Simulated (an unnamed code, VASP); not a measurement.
TiNb3B: VASP beside the unnamed code

Contents of INCAR:

```
SYSTEM = TiNb3B
PREC     = Accurate       ! precision mode
ENCUT    = 600            ! plane-wave cutoff, eV
EDIFF    = 1E-6           ! SCF threshold, eV
ISMEAR   = 0              ! smearing method
SIGMA    = 0.1            ! smearing width, eV
LREAL    = .FALSE.        ! projectors in reciprocal space
LASPH    = .TRUE.         ! aspherical terms in the spheres
NELM     = 100            ! most SCF steps
ALGO     = Normal         ! electronic algorithm
ISIF     = 3              ! what is computed and relaxed
LWAVE    = .FALSE.        ! write WAVECAR
LCHARG   = .FALSE.        ! write CHGCAR
GGA      = PE             ! functional
IBRION   = 2              ! ionic algorithm
NSW      = 90             ! ionic steps
EDIFFG   = -0.04          ! ionic threshold
```

The input KPOINTS:

```
regular mesh
0
G
  4 4 4
  0 0 0
```

File POSCAR:

```
TiNb3B
1.0
    4.1897818700      0.0000000000      0.0000000000
    0.0000000000      4.1897818700      0.0000000000
    0.0000000000      0.0000000000      4.1897818700
Ti Nb B
1 3 1
Direct
    0.0000000000      0.0000000000      0.0000000000
    0.0000000000      0.5000000000      0.5000000000
    0.5000000000      0.0000000000      0.5000000000
    0.5000000000      0.5000000000      0.0000000000
    0.5000000000      0.5000000000      0.5000000000
```

Input for the unnamed code:

```yaml
crystal:
  lattice:
    - [4.18978187, 0.0, 0.0]
    - [0.0, 4.18978187, 0.0]
    - [0.0, 0.0, 4.18978187]
  atoms:
    - { symbol: Ti, position: [0.0, 0.0, 0.0] }
    - { symbol: Nb, position: [0.0, 0.5, 0.5] }
    - { symbol: Nb, position: [0.5, 0.0, 0.5] }
    - { symbol: Nb, position: [0.5, 0.5, 0.0] }
    - { symbol: B, position: [0.5, 0.5, 0.5] }
basis:
  ecutwfc: 420
kpoints:
  mp_grid: { grid: [4, 4, 4] }
hamiltonian:
  xc: pbe
scf:
  occupations: { method: gaussian, width: 0.1 }
  lower_state_search: "off"
output:
  forces: true
  stress: true
  eigenvalues: true
relax:
  adjacent_minimum: "off"
  f_tol: 0.04
  max_steps: 70
  cell: { stress_tol: 0.4 }
```

Alike in both runs: task relaxation of cell and atoms; functional PBE; k mesh 4 × 4 × 4; occupations gaussian, width 0.1 eV; no spin polarisation.

|  | VASP | unnamed code |
| --- | --- | --- |
| version | VASP 6.6.1 | unnamed code |
| potentials or method | VASP PAW PBE potentials, release 64 (Ti_sv, Nb_sv, B), cutoff 600 eV | scalar-relativistic, plane waves, PAW |
| valence electrons in the cell | 54 | 54 |

|  | VASP | unnamed code | unnamed code less VASP |
| --- | --- | --- | --- |
| gap on the k mesh at the Fermi level, each at its own relaxed structure (eV) | none | none | - |
| relaxed volume (Å³/atom) | 16.99 | 16.97 | -0.024 |
| relaxed cell length with the largest relative difference (Å) | 4.396 | 4.394 | -0.0021 |

A gap of «none» marks a metal or a gap that the smearing closes.

The k mesh is coarse, so the values compare programs but aren't converged. Noted on VASP's run: the volume moved by over 15 %.

How long it took:

- unnamed code: 3.9 s of wall time on 1 thread of an AMD EPYC 7R43 (Zen 3), started by `dft run input.yaml --threads 1 --pin off --max-ram 2560MiB --backend cpu --events-out ev --progress --plain --runs-dir out`.

Each run was timed once on a host shared with other jobs, which can slow it. The unnamed code's time covers its whole relaxation, of 3 steps. The unnamed code was a development build.
